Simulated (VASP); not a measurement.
A run of VASP 6.6.1:

File INCAR:

```
SYSTEM = Be
PREC = Accurate
ENCUT = 600
EDIFF = 1E-6
ISMEAR = 0
SIGMA = 0.05
LREAL = .FALSE.
LASPH = .TRUE.
NELM = 120
ALGO = Normal
ISIF = 2
LWAVE = .FALSE.
LCHARG = .FALSE.
GGA = CA
NBANDS = 9
GGA_COMPAT = .FALSE.
```

KPOINTS

```
Automatic mesh
0
G
  24 24 13
  0 0 0
```

Contents of POSCAR:

```
Be
1.0
    2.2169636348      0.0000000000      0.0000000000
   -1.1084818174      1.9199468270      0.0000000000
    0.0000000000      0.0000000000      3.4939221218
Be
2
Direct
    0.3333333333      0.6666666667      0.2500000000
    0.6666666667      0.3333333333      0.7500000000
```

Potentials or basis: VASP PAW LDA potentials, release 64 (Be).

Launch:

```bash
$ cat potpaw_LDA.64/Be/POTCAR > POTCAR
$ mpirun -np 1 vasp_std > vasp.out
```

Hardware: 1 thread of Intel Xeon 8481C (shared host).

How long does it take, and how much memory?

Wall time 50 s on 1 thread of Intel Xeon 8481C, with other jobs on the host, peak memory 0.16 GiB. Counts: scf iterations 10, k points 427.
